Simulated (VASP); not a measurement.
# Na (I4/mmm) in VASP: a series of runs

The runs below take Na through single point, relaxation of cell and atoms, with PBEsol.

Program: VASP 6.6.1. These are calculated values, not measurements. Logs are shortened: lines on timing, memory, paths and dates and some standing lists are left out, and cuts for length are marked.

### 1 The cell of the first run

The structure is tetragonal, space group I4/mmm (No. 139). Conventional cell: a = 4.261 Å, b = 4.261 Å, c = 4.013 Å, α = 90.00°, β = 90.00°, γ = 90.00°. Within 4.8 Å of Na (site symmetry 4/mmm) lie 14 Na at 3.62 to 4.26 Å.

### 2 Single point, PBEsol

Input file INCAR:

```
  PREC = Accurate
  ENCUT = 520
  EDIFF = 1E-7
  ISMEAR = 0
  SIGMA = 0.1
  LREAL = False
  LASPH = True
  NELM = 100
  ALGO = Fast
  ISIF = 2
  LWAVE = False
  LCHARG = False
  GGA = PS
  NBANDS = 10
```

Input file KPOINTS:

```
Automatic mesh
0
Gamma
  14 14 14
```

Input file POSCAR:

```
Na
1.0
   -2.1307020148      2.1307020148      2.0067463459
    2.1307020148     -2.1307020148      2.0067463459
    2.1307020148      2.1307020148     -2.0067463459
Na
1
Direct
    0.0000000000      0.0000000000      0.0000000000
```

Potentials or basis: VASP PAW PBE potentials, release 64 (Na_pv).

The run is started by

```sh
cat potpaw_PBE.64/Na_pv/POTCAR > POTCAR
mpirun -np 1 vasp_std > vasp.out
```

OUTCAR:

```text
PREC = Accurate
   ENCUT = 520
   EDIFF = 1E-7
   ISMEAR = 0
   LREAL = False
   LASPH = True
   NELM = 100
   ISIF = 2
   GGA = PS

 ion  position               nearest neighbor table
   1  0.000  0.000  0.000-

  LATTYP: Found a body centered tetragonal cell.
 ALAT       =     4.2614040296
 C/A-ratio  =     0.9418240242

  Lattice vectors:

 A1 = (  -2.1307020148,   2.1307020148,   2.0067463459)
 A2 = (   2.1307020148,  -2.1307020148,   2.0067463459)
 A3 = (   2.1307020148,   2.1307020148,  -2.0067463459)

Analysis of symmetry for initial positions (statically):
=====================================================================
 Subroutine PRICEL returns:
 Original cell was already a primitive cell.

 Routine SETGRP: Setting up the symmetry group for a
 body centered tetragonal supercell.

 Subroutine GETGRP returns: Found 16 space group operations
 (whereof 16 operations were pure point group operations)
 out of a pool of 16 trial point group operations.

The static configuration has the point symmetry D_4h.

Analysis of symmetry for dynamics (positions and initial velocities):
=====================================================================
 Subroutine PRICEL returns:
 Original cell was already a primitive cell.

 Routine SETGRP: Setting up the symmetry group for a
 body centered tetragonal supercell.

 Subroutine GETGRP returns: Found 16 space group operations
 (whereof 16 operations were pure point group operations)
 out of a pool of 16 trial point group operations.

The dynamic configuration has the point symmetry D_4h.

 Subroutine INISYM returns: Found 16 space group operations
 (whereof 16 operations are pure point group operations),
 and found     1 'primitive' translations

----------------------------------------------------------------------------------------

                                     Primitive cell

  volume of cell :      36.4416

  direct lattice vectors                    reciprocal lattice vectors
    -2.130702015  2.130702015  2.006746346     0.000000000  0.234664442  0.249159542
     2.130702015 -2.130702015  2.006746346     0.234664442  0.000000000  0.249159542
     2.130702015  2.130702015 -2.006746346     0.234664442  0.234664442  0.000000000

  length of vectors
     3.620333279  3.620333279  3.620333279     0.342268722  0.342268722  0.331865637

  position of ions in fractional coordinates (direct lattice)
     0.000000000  0.000000000  0.000000000

  ion indices of the primitive-cell ions
   primitive index   ion index
                 1           1

----------------------------------------------------------------------------------------

 KPOINTS: Automatic mesh

Automatic generation of k-mesh.
 Grid dimensions read from file:
 generate k-points for:   14   14   14

 Generating k-lattice:

  Cartesian coordinates                     Fractional coordinates (reciprocal lattice)
     0.000000000  0.016761746  0.017797110     0.071428571  0.000000000  0.000000000
     0.016761746  0.000000000  0.017797110     0.000000000  0.071428571  0.000000000
     0.016761746  0.016761746  0.000000000     0.000000000  0.000000000  0.071428571

  Length of vectors
     0.024447766  0.024447766  0.023704688

  Shift w.r.t. Gamma in fractional coordinates (k-lattice)
     0.000000000  0.000000000  0.000000000

 Subroutine IBZKPT returns following result:
 ===========================================

 Found    244 irreducible k-points:

 Following reciprocal coordinates:
            Coordinates               Weight
  0.000000  0.000000  0.000000      1.000000
  0.071429  0.000000  0.000000      8.000000
  0.142857 -0.000000  0.000000      8.000000
  0.214286 -0.000000  0.000000      8.000000
  0.285714  0.000000 -0.000000      8.000000
  0.357143  0.000000  0.000000      8.000000
[... 16 lines left out ...]
  0.214286  0.142857  0.000000     16.000000
  0.285714  0.142857  0.000000     16.000000
 [... further k-points ...]
   k-points           NKPTS =    244   k-points in BZ     NKDIM =    244   number of bands    NBANDS=     10
   number of dos      NEDOS =    301   number of ions     NIONS =      1
   total plane-waves  NPLWV =  21952
   dimension x,y,z NGX =    28 NGY =   28 NGZ =   28
   dimension x,y,z NGXF=    56 NGYF=   56 NGZF=   56
   ions per type =               1
   NGX,Y,Z   is equivalent  to a cutoff of  12.86, 12.86, 12.86 a.u.
   NGXF,Y,Z  is equivalent  to a cutoff of  25.72, 25.72, 25.72 a.u.
 SYSTEM =  unknown system
   PREC   = accura    normal or accurate (medium, high low for compatibility)
   ISTART =      0    job   : 0-new  1-cont  2-samecut
   ICHARG =      2    charge: 1-file 2-atom 10-const
   ISPIN  =      1    spin polarized calculation?
   LNONCOLLINEAR =      F non collinear calculations
   LSORBIT =      F    spin-orbit coupling
   LASPH  =      T    aspherical Exc in radial PAW
   ENCUT  =  520.0 eV  38.22 Ry    6.18 a.u.   6.73  6.73  6.73*2*pi/ulx,y,z
   NELM   =    100;   NELMIN=  2; NELMDL= -5     # of ELM steps
   EDIFF  = 0.1E-06   stopping-criterion for ELM
   LREAL  =      F    real-space projection
   EDIFFG = 0.1E-05   stopping-criterion for IOM
   NSW    =      0    number of steps for IOM
   IBRION =     -1    ionic relax: 0-MD 1-quasi-New 2-CG
   NFREE  =      0    steps in history (QN), initial steepest desc. (CG)
   ISIF   =      2    stress and relaxation
   ISYM   =      2    0-nonsym 1-usesym 2-fastsym
   POTIM  = 0.5000    time-step for ionic-motion
   TEBEG  =    0.0;   TEEND  =   0.0 temperature during run
   PSTRESS=    0.0 pullay stress
   NELECT =       7.0000    total number of electrons
   NUPDOWN=      -1.0000    fix difference up-down
   EMIN   =  10.00;   EMAX   =-10.00  energy-range for DOS
   EFERMI =   0.00;   METHOD = LEGACY
   ISMEAR =     0;   SIGMA  =   0.10  broadening in eV -4-tet -1-fermi 0-gaus
   EFERMI_NEDOS =   21; number of points for ismear=-14 and -15
   IALGO  =     68    algorithm
   IMIX   =      4    mixing-type and parameters
     AMIX     =   0.40;   BMIX     =  1.00
     AMIX_MAG =   1.60;   BMIX_MAG =  1.00
  volume/ion in A,a.u.               =      36.44       245.92
  Fermi-wavevector in a.u.,A,eV,Ry     =   0.944586  1.785009 12.139701  0.892243
  Thomas-Fermi vector in A             =   2.072405
   LORBIT       =      0    0 simple, 1 ext, 2 COOP (PROOUT), +10 PAW based schemes
   GGA     = PS    functional components
   LHFCALC =     F    Hartree Fock is set to
   AEXX    =    0.0000 exact exchange contribution
   IVDW    =     0    specifies the selected vdW correction
   LEPSILON=     F    determine dielectric tensor
   LRPA    =     F    only Hartree local field effects (RPA)
 non-spin polarized calculation
 RMM-DIIS sequential band-by-band and
 Gauss-broadening in eV      SIGMA  =   0.10
  energy-cutoff  :      520.00
  volume of cell :       36.44
 maximum number of plane-waves:       996
   NGX = 13   NGY = 13   NGZ = 13

 number of electron       6.9999998 magnetization

 Free energy of the ion-electron system (eV)
  ---------------------------------------------------
  ext. energy  EPLUGINS =         0.00000000
  ---------------------------------------------------
  free energy    TOTEN  =        -1.40046044 eV

  energy without entropy =       -1.39860940  energy(sigma->0) =       -1.39953492

 E-fermi :   0.3432     XC(G=0):  -6.5463

 val. band max:        0.3053968257   @ k =  -0.0714   0.4286   0.0714
 cond. band min:       0.3589576006   @ k =   0.5000   0.3571   0.0000
 fundamental gap:      0.0535607749
 Fermi energy:         0.3432082580

 k-point     1 :       0.0000    0.0000    0.0000
  band No.  band energies     occupation
      1     -24.4188      2.00000
      2     -24.4183      2.00000
      3     -24.4183      2.00000
      4      -2.9596      2.00000
      5      11.5970      0.00000
      6      12.5422      0.00000
      7      12.5422      0.00000
      8      12.7660      0.00000
      9      13.2742      0.00000
     10      13.2745      0.00000

 k-point     2 :       0.0714    0.0000    0.0000
  band No.  band energies     occupation
      1     -24.4206      2.00000
      2     -24.4190      2.00000
      3     -24.4186      2.00000
      4      -2.8666      2.00000
      5      11.1372      0.00000
      6      11.2539      0.00000
      7      12.0097      0.00000
      8      12.1595      0.00000
      9      13.0129      0.00000
     10      13.9111      0.00000

 k-point     3 :       0.1429   -0.0000    0.0000
  band No.  band energies     occupation
      1     -24.4259      2.00000
      2     -24.4208      2.00000
      3     -24.4187      2.00000
      4      -2.5885      2.00000
      5       9.3429      0.00000
      6      10.3821      0.00000
      7      11.2386      0.00000
      8      11.3628      0.00000
      9      12.5430      0.00000
     10      14.2122      0.00000

 k-point     4 :       0.2143   -0.0000    0.0000
  band No.  band energies     occupation
      1     -24.4336      2.00000
      2     -24.4235      2.00000
      3     -24.4189      2.00000
      4      -2.1286      2.00000
      5       7.4970      0.00000
      6       9.6894      0.00000
      7      10.5695      0.00000
      8      10.6799      0.00000
      9      12.0113      0.00000
     10      14.5431      0.00000
[... 222 lines left out ...]
 k-point    22 :       0.1429    0.1429    0.0000
  band No.  band energies     occupation
      1     -24.4374      2.00000
      2     -24.4235      2.00000
      3     -24.4210      2.00000
      4      -1.8329      2.00000
      5       7.3479      0.00000
      6       7.9028      0.00000
      7       9.7552      0.00000
      8      11.8248      0.00000
      9      12.5341      0.00000
     10      14.2708      0.00000

 k-point    23 :       0.2143    0.1429    0.0000
  band No.  band energies     occupation
      1     -24.4441      2.00000
      2     -24.4267      2.00000
      3     -24.4216      2.00000
      4      -1.1890      2.00000
      5       5.8466      0.00000
      6       7.0945      0.00000
      7       9.2723      0.00000
      8      11.4825      0.00000
      9      12.7233      0.00000
     10      14.0659      0.00000

 k-point    24 :       0.2857    0.1429    0.0000
  band No.  band energies     occupation
      1     -24.4497      2.00000
      2     -24.4302      2.00000
      3     -24.4219      2.00000
      4      -0.3766      2.00000
      5       4.3193      0.00000
      6       6.5957      0.00000
      7       8.9417      0.00000
      8      11.0936      0.00000
      9      12.9917      0.00000
     10      14.0518      0.00000

 [... further k-points ...]
[... 5 lines left out ...]
  --------------------------------------------------------------------------------------
  -------------------------------------------------------------------------------------
  Total       -0.0067320     -0.0067320      0.0104875      0.0000000      0.0000000      0.0000000
  in kB       -0.2959780     -0.2959780      0.4610873      0.0000000      0.0000000      0.0000000
  external PRESSURE =      -0.0436229 kB  Pullay stress =       0.0000000 kB

 VOLUME and BASIS-vectors are now :
 -----------------------------------------------------------------------------
  energy-cutoff  :      520.00
  volume of cell :       36.44
      direct lattice vectors                 reciprocal lattice vectors
    -2.130702015  2.130702015  2.006746346     0.000000000  0.234664442  0.249159542
     2.130702015 -2.130702015  2.006746346     0.234664442  0.000000000  0.249159542
     2.130702015  2.130702015 -2.006746346     0.234664442  0.234664442  0.000000000

 POSITION                                       TOTAL-FORCE (eV/Angst)
 -----------------------------------------------------------------------------------
      0.00000      0.00000      0.00000        -0.000000     -0.000000      0.000000
 -----------------------------------------------------------------------------------
    total drift:                               -0.000000     -0.000000     -0.000000

  FREE ENERGIE OF THE ION-ELECTRON SYSTEM (eV)
  ---------------------------------------------------
  free  energy   TOTEN  =        -1.4004604409 eV

  energy  without entropy=       -1.3986093977  energy(sigma->0) =       -1.39953492
```

It took 32 s on 1 thread of Intel Xeon 6975P-C (Granite Rapids), shared host; peak memory 0.19 GiB.

Results:

```
Free energy            : -1.4005 eV
Pressure               : 0.0 GPa
Band gap on the k mesh : zero (an odd number of electrons rules out a gap without spin polarisation)
```

Caveat: the PAW data sets were made with another functional, which shifts forces and pressure a little.

### 3 Single point, PBEsol

Input file INCAR:

```
SYSTEM = Na
PREC = Accurate ; ENCUT = 520
EDIFF = 1E-6 ; ISMEAR = 0
SIGMA = 0.1 ; LREAL = .False.
LASPH = .True. ; NELM = 100
ALGO = Fast ; ISIF = 2
LWAVE = .False. ; LCHARG = .True.
GGA = PS ; LELF = .True.
LVHAR = .True. ; NBANDS = 10
```

Input file KPOINTS:

```
Automatic mesh
0
Gamma
  14 14 14
  0 0 0
```

POSCAR is that of step 2.

Potentials or basis: VASP PAW PBE potentials, release 64 (Na_pv).

The run is started by

```sh
cat potpaw_PBE.64/Na_pv/POTCAR > POTCAR
mpirun -np 1 vasp_std > vasp.out
```

It took 32 s on 1 thread of Intel Xeon 6975P-C (Granite Rapids), shared host; peak memory 0.19 GiB.

The run converged. Its results:

| Quantity | Value |
| --- | --- |
| Free energy | -1.4005 eV |
| Pressure | 0.0 GPa |
| Band gap on the k mesh | zero (an odd number of electrons rules out a gap without spin polarisation) |

Stress tensor (GPa, compression positive):
```
-0.04  0.00  0.00
 0.00 -0.04  0.00
 0.00  0.00  0.04
```

Levels at points of the mesh, in eV from the Fermi level:
| k point | band 1 | band 2 | band 3 | band 4 | band 5 | band 6 | band 7 | band 8 |
| --- | --- | --- | --- | --- | --- | --- | --- | --- |
| (0.00, 0.00, 0.00) | -24.76 | -24.76 | -24.76 | -3.30 | 11.25 | 12.20 | 12.20 | 12.42 |
| (0.50, 0.00, 0.00) | -24.80 | -24.77 | -24.76 | 0.85 | 1.36 | 8.04 | 9.04 | 9.12 |
| (0.50, 0.50, 0.00) | -24.80 | -24.77 | -24.76 | 0.62 | 1.07 | 8.83 | 9.84 | 9.92 |
| (0.50, 0.50, 0.50) | -24.79 | -24.79 | -24.79 | 4.30 | 4.62 | 4.62 | 4.75 | 5.69 |

Caveat: the PAW data sets were made with another functional, which shifts forces and pressure a little.

### 4 Relaxation of cell and atoms, PBEsol

This run uses another cell than the first one, of 47.69 Å³/atom.

Input file INCAR:

```
SYSTEM = Na
PREC = Accurate
ENCUT = 600
EDIFF = 1E-6
ISMEAR = 0
SIGMA = 0.1
LREAL = .FALSE.
LASPH = .TRUE.
NELM = 80
ALGO = Normal
ISIF = 3
LWAVE = .FALSE.
LCHARG = .FALSE.
GGA = PS
IBRION = 2
NSW = 80
EDIFFG = -0.01
```

Input file KPOINTS:

```
regular mesh
0
G
  14 14 14
  0 0 0
```

Input file POSCAR:

```
Na
1.0
   -2.3413029243      2.3413029243      2.1751101826
    2.3413029243     -2.3413029243      2.1751101826
    2.3413029243      2.3413029243     -2.1751101826
Na
1
Direct
    0.0000000000      0.0000000000      0.0000000000
```

The run is started by

```sh
cat potpaw_PBE.64/Na_pv/POTCAR > POTCAR
mpirun -np 1 vasp_std > vasp.out
```

It took 3.9 min on 1 thread of Intel Xeon 8259CL, shared host; peak memory 0.24 GiB.

Results (log left out):

```yaml
Free_energy: -1.4021 eV
Relaxed_volume: 36.13 Å³/atom
Relaxed_cell: a = 3.609 Å, b = 3.609 Å, c = 3.609 Å, α = 108.27°, β = 108.27°, γ = 111.91°
Space_group_after_relaxing_to_0.1_Å: I4/mmm (No. 139)
Energy_gained_by_relaxing: 59.0 meV/atom
Ionic_steps: 8
Pressure_after_relaxing: 0.0 GPa
Band_gap_on_the_k_mesh: zero (an odd number of electrons rules out a gap without spin polarisation)
```

Step by step:
```
step  energy change (eV)  largest force (eV/Å)  pressure (GPa)  volume (Å³)
   1              0.0000                0.0000           -1.30        47.69
   2             -0.0204                0.0000           -1.18        45.07
   3             -0.0571                0.0000           -0.32        37.79
   4             -0.0587                0.0000            0.08        35.81
   5             -0.0588                0.0000           -0.05        36.18
   6             -0.0588                0.0000            0.03        36.18
   7             -0.0589                0.0000            0.06        36.16
   8             -0.0590                0.0000            0.01        36.13
```

Final structure:
```yaml
crystal:
  lattice:
    - [-2.11435, 2.11435, 2.02046]
    - [2.11435, -2.11435, 2.02046]
    - [2.11435, 2.11435, -2.02046]
  atoms:
    - { symbol: Na, position: [0.00000, 0.00000, 0.00000] }
```

Levels at points of the mesh, in eV from the Fermi level:
| k point | band 2 | band 3 | band 4 | band 5 | band 6 | band 7 |
| --- | --- | --- | --- | --- | --- | --- |
| (0.00, 0.00, 0.00) | -24.75 | -24.75 | -3.32 | 11.45 | 12.17 | 12.17 |
| (0.50, 0.00, 0.00) | -24.77 | -24.75 | 0.83 | 1.34 | 8.13 | 9.16 |
| (0.50, 0.50, 0.00) | -24.76 | -24.75 | 0.66 | 1.13 | 8.73 | 9.77 |
| (0.50, 0.50, 0.50) | -24.78 | -24.78 | 4.38 | 4.73 | 4.73 | 4.73 |

Caveat: the volume moved by over 15 % at a fixed basis, so the end points are rough; the PAW data sets were made with another functional, which shifts forces and pressure a little.
